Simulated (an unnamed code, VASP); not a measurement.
**Two plane-wave programs on FeO**

File INCAR:

```
  PREC = Accurate
  ENCUT = 600
  EDIFF = 1E-7
  ISMEAR = 0
  SIGMA = 0.1
  LREAL = False
  LASPH = True
  NELM = 200
  ALGO = Normal
  ISIF = 3
  LWAVE = False
  LCHARG = False
  ISPIN = 2
  MAGMOM = 3.79 0.35
  LORBIT = 11
  LMAXMIX = 4
  GGA = PE
  IVDW = 12
  IBRION = 2
  NSW = 70
  EDIFFG = -0.005
  GGA_COMPAT = False
  NELMIN = 4
  KPAR = 4
```

KPOINTS

```
Automatic mesh
0
Gamma
  18 18 18
```

The input POSCAR:

```
FeO
1.0
    1.5232353783      0.8794403557      2.4880041989
   -1.5232353783      0.8794403557      2.4880041989
    0.0000000000     -1.7588807113      2.4880041989
Fe O
1 1
Direct
    0.0000000000      0.0000000000      0.0000000000
    0.5000000000      0.5000000000      0.5000000000
```

Input for the unnamed code:

```yaml
crystal:
  lattice:
    - [1.5232353783, 0.8794403557, 2.4880041989]
    - [-1.5232353783, 0.8794403557, 2.4880041989]
    - [0.0, -1.7588807113, 2.4880041989]
  atoms:
    - { symbol: Fe, position: [0.0, 0.0, 0.0], spin: 3.79 }
    - { symbol: O, position: [0.5, 0.5, 0.5], spin: 0.35 }
basis:
  ecutwfc: 420
kpoints:
  mp_grid: { grid: [18, 18, 18] }
hamiltonian:
  xc: pbe
  dispersion: d3bj
scf:
  occupations: { method: gaussian, width: 0.1 }
output:
  forces: true
  stress: true
  eigenvalues: true
  populations: true
  write_density: true
  write_potential: true
  elf: true
  volumetric_format: npy
magnetization:
  spin_polarized: true
relax:
  adjacent_minimum: "off"
  f_tol: 0.005
  max_steps: 50
  cell: { stress_tol: 0.05 }
```

Alike in both runs: task relaxation of cell and atoms; functional PBE; dispersion D3(BJ); k mesh 18 × 18 × 18; occupations gaussian, width 0.1 eV; collinear spin.

|  | VASP | unnamed code |
| --- | --- | --- |
| version | VASP 6.6.1 | unnamed code |
| potentials or method | VASP PAW PBE potentials, release 64 (Fe, O) | scalar-relativistic, plane waves, PAW |
| plane-wave cutoff (eV) | 600 | 420 |
| valence electrons in the cell | 14 | 22 |

```tsv
	VASP	unnamed code	unnamed code less VASP
gap on the k mesh at the Fermi level, each at its own relaxed structure (eV)	none	none	-
net moment per atom (μB)	2.00	2.00	0.000
size of the moment on the site where the two differ most (μB)	3.62	3.44	-0.175
relaxed volume (Å³/atom)	9.82	9.82	+0.004
relaxed length of the cell vector where the two differ most in proportion (Å)	3.029	3.029	+0.0002
```

Site moments also hang on the region over which each program counts them. A gap of «none» marks a metal or a gap that the smearing closes. VASP's potentials hold 14 valence electrons a cell and the unnamed code's 22, so a difference there can come from the potentials and not from the codes. The unnamed code's warnings: dispersion switch in reach, relaxed geometry near dispersion switch.

Cost of the runs:

- unnamed code: 5.1 min of wall time on 1 thread of an Arm Neoverse N1, started by `dft run input.yaml --threads 1 --pin off --max-ram 2560MiB --backend cpu --events-out ev --progress --plain --runs-dir out`.

Each time is that of a single run on a shared host, so it is rough. The unnamed code's time covers its whole relaxation, of 6 steps. The unnamed code was a development build. These times show the scale of the cost.
